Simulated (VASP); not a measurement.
Crystal: NaH.

```
CELL_PARAMETERS angstrom
0.00000 2.59692 2.59692
2.59692 0.00000 2.59692
2.59692 2.59692 0.00000
ATOMIC_POSITIONS crystal
Na 0.00000 0.00000 0.00000
H 0.25000 0.25000 0.25000
```

Base run:

| Quantity | Value |
| --- | --- |
| Program | VASP 6.6.1 |
| Functional | r2SCAN |
| Potentials or basis | VASP PAW PBE potentials, release 64 (Na_pv, H) |
| Cutoff | 550 eV |
| k mesh | 5 × 5 × 5 |
| Occupations | gaussian, width 0.01 eV |
| Spin | no spin polarisation |

Its results: band gap on the k mesh 4.61 eV (least direct gap 5.12 eV); pressure -0.1 GPa.

**Question.** After a change of settings the same cell gave: band gap on the k mesh 3.42 eV (least direct gap 4.13 eV); pressure -0.2 GPa. Which change was it?
A. functional from r2SCAN to HSE06; cutoff from 550 eV to 400 eV; k mesh from 5 × 5 × 5 to 4 × 4 × 4
B. functional from r2SCAN to PBEsol; cutoff from 550 eV to 500 eV; k mesh from 5 × 5 × 5 to 6 × 6 × 6
C. k mesh from 5 × 5 × 5 to 6 × 6 × 6; further incar settings from ALGO = Normal; EDIFF = 1e-06; NBANDS = 11 to ALGO = Normal; EDIFF = 1e-06; NBANDS = 11; ISYM = 0
D. k mesh from 5 × 5 × 5 to 6 × 6 × 6; dispersion from none to rVV10

**Answer.** B.

Caveats: the structure was generated, so it needn't be the stable form of NaH; the PAW data sets were made with another functional, which shifts forces and pressure a little; an odd mesh through Γ misses points on the zone boundary, where band edges can lie (at least some runs).

Cost: 8 timed runs behind this (inputs of 2 atoms) took 7.3 s to 4 min of wall time each (median 47 s), on one MPI rank of Intel Xeon 8259CL. For example: PBE single point, 7.3 s; PBEsol single point, 11 s; r2SCAN single point (4 runs), 34 s to 4 min each; HSE06 single point, 81 s. Launch command: `mpirun -np 1 vasp_std > vasp.out`. This isn't a like-for-like benchmark. The hosts were shared with other jobs.
